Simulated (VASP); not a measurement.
# ScF5 (P6/mmm) in VASP: single point with PBE

Aim: the single point of ScF5 with PBE.

All numbers are computed with VASP 6.6.1; they aren't measurements. Logs are shortened: lines on timing, memory, paths and dates and some standing lists are left out, and cuts for length are marked.

## (1) The cell of the first run

Symmetry: P6/mmm, No. 191, hexagonal system. The conventional cell has a = 4.997 Å, b = 4.997 Å, c = 3.824 Å, α = 90.00°, β = 90.00°, γ = 120.00°. Within 3.9 Å of Sc (site symmetry 6/mmm) lie 18 F at 2.88 to 3.15 Å and 2 Sc at 3.82 Å. Within 3.2 Å of F (site symmetry mmm) lie 8 F at 2.40 to 2.50 Å and 4 Sc at 3.15 Å. F (site symmetry -6m2) has 9 F at 2.40 to 2.88 Å and 3 Sc at 2.88 Å within 3.2 Å.

The cell was generated, and may not be a known phase.

## (2) Single point, PBE

INCAR

```
  PREC = Accurate
  ENCUT = 600
  EDIFF = 1E-6
  ISMEAR = 0
  SIGMA = 0.1
  LREAL = F
  LASPH = T
  NELM = 120
  ALGO = Normal
  ISIF = 2
  LWAVE = F
  LCHARG = F
  GGA = PE
  NBANDS = 32
  GGA_COMPAT = F
```

KPOINTS

```
Automatic mesh
0
Gamma
  6 6 4
```

POSCAR

```
ScF5
1.0
    4.9966917800      0.0000000000      0.0000000000
   -2.4983458900      4.3272620100      0.0000000000
    0.0000000000      0.0000000000      3.8239483300
Sc F
1 5
Direct
    0.0000000000      0.0000000000      0.0000000000
    0.5000000000      0.5000000000      0.5000000000
    0.6666666700      0.3333333300      0.0000000000
    0.0000000000      0.5000000000      0.5000000000
    0.3333333300      0.6666666700      0.0000000000
    0.5000000000      0.0000000000      0.5000000000
```

Potentials or basis: VASP PAW PBE potentials, release 64 (Sc_sv, F).

Command:

```
$ cat potpaw_PBE.64/Sc_sv/POTCAR potpaw_PBE.64/F/POTCAR > POTCAR
$ mpirun -np 1 vasp_std > vasp.out
```

OUTCAR:

```text
PREC = Accurate
   ENCUT = 600
   EDIFF = 1E-6
   ISMEAR = 0
   LREAL = F
   LASPH = T
   NELM = 120
   ISIF = 2
   GGA = PE

 ion  position               nearest neighbor table
   1  0.000  0.000  0.000-
   2  0.500  0.500  0.500-
   3  0.667  0.333  0.000-
   4  0.000  0.500  0.500-
   5  0.333  0.667  0.000-
   6  0.500  0.000  0.500-

  LATTYP: Found a hexagonal cell.
 ALAT       =     4.9966917800
 C/A-ratio  =     0.7652960195

  Lattice vectors:

 A1 = (   4.9966917800,   0.0000000000,   0.0000000000)
 A2 = (  -2.4983458900,   4.3272620100,   0.0000000000)
 A3 = (   0.0000000000,   0.0000000000,   3.8239483300)

Analysis of symmetry for initial positions (statically):
=====================================================================
 Subroutine PRICEL returns:
 Original cell was already a primitive cell.

 Routine SETGRP: Setting up the symmetry group for a
 hexagonal supercell.

 Subroutine GETGRP returns: Found 24 space group operations
 (whereof 24 operations were pure point group operations)
 out of a pool of 24 trial point group operations.

The static configuration has the point symmetry D_6h.

Analysis of symmetry for dynamics (positions and initial velocities):
=====================================================================
 Subroutine PRICEL returns:
 Original cell was already a primitive cell.

 Routine SETGRP: Setting up the symmetry group for a
 hexagonal supercell.

 Subroutine GETGRP returns: Found 24 space group operations
 (whereof 24 operations were pure point group operations)
 out of a pool of 24 trial point group operations.

The dynamic configuration has the point symmetry D_6h.

 Subroutine INISYM returns: Found 24 space group operations
 (whereof 24 operations are pure point group operations),
 and found     1 'primitive' translations

----------------------------------------------------------------------------------------

                                     Primitive cell

  volume of cell :      82.6814

  direct lattice vectors                    reciprocal lattice vectors
     4.996691780  0.000000000  0.000000000     0.200132416  0.115546505  0.000000000
    -2.498345890  4.327262010  0.000000000     0.000000000  0.231093009  0.000000000
     0.000000000  0.000000000  3.823948330     0.000000000  0.000000000  0.261509810

  length of vectors
     4.996691780  4.996691774  3.823948330     0.231093009  0.231093009  0.261509810

  position of ions in fractional coordinates (direct lattice)
     0.000000000  0.000000000  0.000000000
     0.500000000  0.500000000  0.500000000
     0.666666670  0.333333330  0.000000000
     0.000000000  0.500000000  0.500000000
     0.333333330  0.666666670  0.000000000
     0.500000000  0.000000000  0.500000000

  ion indices of the primitive-cell ions
   primitive index   ion index
                 1           1
                 2           2
                 3           3
                 4           4
                 5           5
                 6           6

----------------------------------------------------------------------------------------

 KPOINTS: Automatic mesh

Automatic generation of k-mesh.
 Grid dimensions read from file:
 generate k-points for:    6    6    4

 Generating k-lattice:

  Cartesian coordinates                     Fractional coordinates (reciprocal lattice)
     0.033355403  0.019257751  0.000000000     0.166666667  0.000000000  0.000000000
     0.000000000  0.038515502  0.000000000     0.000000000  0.166666667  0.000000000
     0.000000000  0.000000000  0.065377452     0.000000000  0.000000000  0.250000000

  Length of vectors
     0.038515502  0.038515502  0.065377452

  Shift w.r.t. Gamma in fractional coordinates (k-lattice)
     0.000000000  0.000000000  0.000000000

 Subroutine IBZKPT returns following result:
 ===========================================

 Found     21 irreducible k-points:

 Following reciprocal coordinates:
            Coordinates               Weight
  0.000000  0.000000  0.000000      1.000000
  0.166667 -0.000000  0.000000      6.000000
  0.333333  0.000000  0.000000      6.000000
  0.500000 -0.000000  0.000000      3.000000
  0.166667  0.166667  0.000000      6.000000
  0.333333  0.166667  0.000000     12.000000
[... 13 lines left out ...]
  0.333333  0.166667  0.500000     12.000000
  0.333333  0.333333  0.500000      2.000000
   k-points           NKPTS =     21   k-points in BZ     NKDIM =     21   number of bands    NBANDS=     32
   number of dos      NEDOS =    301   number of ions     NIONS =      6
   total plane-waves  NPLWV =  51200
   dimension x,y,z NGX =    40 NGY =   40 NGZ =   32
   dimension x,y,z NGXF=    80 NGYF=   80 NGZF=   64
   ions per type =               1   5
   NGX,Y,Z   is equivalent  to a cutoff of  13.31, 13.31, 13.91 a.u.
   NGXF,Y,Z  is equivalent  to a cutoff of  26.62, 26.62, 27.82 a.u.
 SYSTEM =  unknown system
   PREC   = accura    normal or accurate (medium, high low for compatibility)
   ISTART =      0    job   : 0-new  1-cont  2-samecut
   ICHARG =      2    charge: 1-file 2-atom 10-const
   ISPIN  =      1    spin polarized calculation?
   LNONCOLLINEAR =      F non collinear calculations
   LSORBIT =      F    spin-orbit coupling
   LASPH  =      T    aspherical Exc in radial PAW
   ENCUT  =  600.0 eV  44.10 Ry    6.64 a.u.   9.98  9.98  7.64*2*pi/ulx,y,z
   NELM   =    120;   NELMIN=  2; NELMDL= -5     # of ELM steps
   EDIFF  = 0.1E-05   stopping-criterion for ELM
   LREAL  =      F    real-space projection
   EDIFFG = 0.1E-04   stopping-criterion for IOM
   NSW    =      0    number of steps for IOM
   IBRION =     -1    ionic relax: 0-MD 1-quasi-New 2-CG
   NFREE  =      0    steps in history (QN), initial steepest desc. (CG)
   ISIF   =      2    stress and relaxation
   ISYM   =      2    0-nonsym 1-usesym 2-fastsym
   POTIM  = 0.5000    time-step for ionic-motion
   TEBEG  =    0.0;   TEEND  =   0.0 temperature during run
   PSTRESS=    0.0 pullay stress
   NELECT =      46.0000    total number of electrons
   NUPDOWN=      -1.0000    fix difference up-down
   EMIN   =  10.00;   EMAX   =-10.00  energy-range for DOS
   EFERMI =   0.00;   METHOD = LEGACY
   ISMEAR =     0;   SIGMA  =   0.10  broadening in eV -4-tet -1-fermi 0-gaus
   EFERMI_NEDOS =   21; number of points for ismear=-14 and -15
   IALGO  =     38    algorithm
   IMIX   =      4    mixing-type and parameters
     AMIX     =   0.40;   BMIX     =  1.00
     AMIX_MAG =   1.60;   BMIX_MAG =  1.00
  volume/ion in A,a.u.               =      13.78        92.99
  Fermi-wavevector in a.u.,A,eV,Ry     =   1.346454  2.544429 24.666524  1.812938
  Thomas-Fermi vector in A             =   2.474285
   LORBIT       =      0    0 simple, 1 ext, 2 COOP (PROOUT), +10 PAW based schemes
   GGA     = PE    functional components
   LHFCALC =     F    Hartree Fock is set to
   AEXX    =    0.0000 exact exchange contribution
   IVDW    =     0    specifies the selected vdW correction
   LEPSILON=     F    determine dielectric tensor
   LRPA    =     F    only Hartree local field effects (RPA)
 non-spin polarized calculation
 Gauss-broadening in eV      SIGMA  =   0.10
  energy-cutoff  :      600.00
  volume of cell :       82.68
 maximum number of plane-waves:      2780
 NGX is ok and might be reduce to    40

 number of electron      46.0000011 magnetization

 Free energy of the ion-electron system (eV)
  ---------------------------------------------------
  ext. energy  EPLUGINS =         0.00000000
  ---------------------------------------------------
  free energy    TOTEN  =       -20.58217062 eV

  energy without entropy =      -20.51305146  energy(sigma->0) =      -20.54761104

 E-fermi :  -0.7590     XC(G=0):  -9.4111

 val. band max:       -0.7646525835   @ k =   0.1667  -0.0000   0.2500
 cond. band min:      -0.7533611046   @ k =   0.3333   0.1667   0.0000
 fundamental gap:      0.0112914789
 Fermi energy:        -0.7590099488

 k-point     1 :       0.0000    0.0000    0.0000
  band No.  band energies     occupation
      1     -53.0157      2.00000
      2     -31.5399      2.00000
      3     -31.3782      2.00000
      4     -31.3782      2.00000
      5     -22.0906      2.00000
      6     -21.0301      2.00000
[... 24 lines left out ...]
     31       9.4017      0.00000
     32       9.4017      0.00000

 k-point     2 :       0.1667   -0.0000    0.0000
  band No.  band energies     occupation
      1     -53.0157      2.00000
      2     -31.5399      2.00000
      3     -31.3789      2.00000
      4     -31.3783      2.00000
      5     -22.0410      2.00000
      6     -21.1380      2.00000
[... 24 lines left out ...]
     31       8.8317      0.00000
     32       9.3374      0.00000

 k-point     3 :       0.3333    0.0000    0.0000
  band No.  band energies     occupation
      1     -53.0156      2.00000
      2     -31.5398      2.00000
      3     -31.3802      2.00000
      4     -31.3785      2.00000
      5     -21.9098      2.00000
      6     -21.3478      2.00000
[... 24 lines left out ...]
     31       7.7718      0.00000
     32       9.2157      0.00000

 k-point     4 :       0.5000   -0.0000    0.0000
  band No.  band energies     occupation
      1     -53.0156      2.00000
      2     -31.5398      2.00000
      3     -31.3809      2.00000
      4     -31.3787      2.00000
      5     -21.7989      2.00000
      6     -21.4888      2.00000
[... 549 lines left out ...]
     31       5.2544      0.00000
     32       9.3501      0.00000

 k-point    20 :       0.3333    0.1667    0.5000
  band No.  band energies     occupation
      1     -53.0139      2.00000
      2     -31.5665      2.00000
      3     -31.3779      2.00000
      4     -31.3766      2.00000
      5     -21.2005      2.00000
      6     -21.1527      2.00000
[... 24 lines left out ...]
     31       5.3453      0.00000
     32       9.3751      0.00000

 k-point    21 :       0.3333    0.3333    0.5000
  band No.  band energies     occupation
      1     -53.0139      2.00000
      2     -31.5664      2.00000
      3     -31.3774      2.00000
      4     -31.3774      2.00000
      5     -21.1538      2.00000
      6     -21.1538      2.00000
[... 24 lines left out ...]
     31       5.3583      0.00000
     32       9.7091      0.00000

------------------------ aborting loop because EDIFF is reached ----------------------------------------

  FORCE on cell =-STRESS in cart. coord.  units (eV):
  Direction    XX          YY          ZZ          XY          YZ          ZX
  --------------------------------------------------------------------------------------
  -------------------------------------------------------------------------------------
  Total      -11.5989533    -11.5989533      3.5548270      0.0000000      0.0000000      0.0000000
  in kB     -224.7613413   -224.7613407     68.8844649      0.0000000      0.0000000      0.0000000
  external PRESSURE =    -126.8794057 kB  Pullay stress =       0.0000000 kB

 VOLUME and BASIS-vectors are now :
 -----------------------------------------------------------------------------
  energy-cutoff  :      600.00
  volume of cell :       82.68
      direct lattice vectors                 reciprocal lattice vectors
     4.996691780  0.000000000  0.000000000     0.200132416  0.115546505  0.000000000
    -2.498345890  4.327262010  0.000000000     0.000000000  0.231093009  0.000000000
     0.000000000  0.000000000  3.823948330     0.000000000  0.000000000  0.261509810

 POSITION                                       TOTAL-FORCE (eV/Angst)
 -----------------------------------------------------------------------------------
      0.00000      0.00000      0.00000        -0.000000     -0.000000      0.000000
      1.24917      2.16363      1.91197        -0.000000     -0.000000      0.000000
      2.49835      1.44242      0.00000        -0.000000      0.000000      0.000000
     -1.24917      2.16363      1.91197        -0.000000     -0.000000      0.000000
     -0.00000      2.88484      0.00000         0.000000     -0.000000      0.000000
      2.49835      0.00000      1.91197        -0.000000     -0.000000      0.000000
 -----------------------------------------------------------------------------------
    total drift:                                0.000000     -0.000000     -0.000000

  FREE ENERGIE OF THE ION-ELECTRON SYSTEM (eV)
  ---------------------------------------------------
  free  energy   TOTEN  =       -20.5821706185 eV

  energy  without entropy=      -20.5130514579  energy(sigma->0) =      -20.54761104
```

Run time: 50 s. Hardware: 1 thread of Intel Xeon 8481C, shared host; peak memory 0.24 GiB.

Results:

| Item | Value |
| --- | --- |
| Free energy | -20.5822 eV |
| Pressure | -12.7 GPa |
| Band gap on the k mesh | zero (bands 23 and 24 overlap by 0.26 eV) |

Stress tensor (GPa, compression positive):
```
-22.48   0.00   0.00
  0.00 -22.48   0.00
  0.00   0.00   6.89
```

Caveat: the k points lie up to 0.41 Å⁻¹ apart.
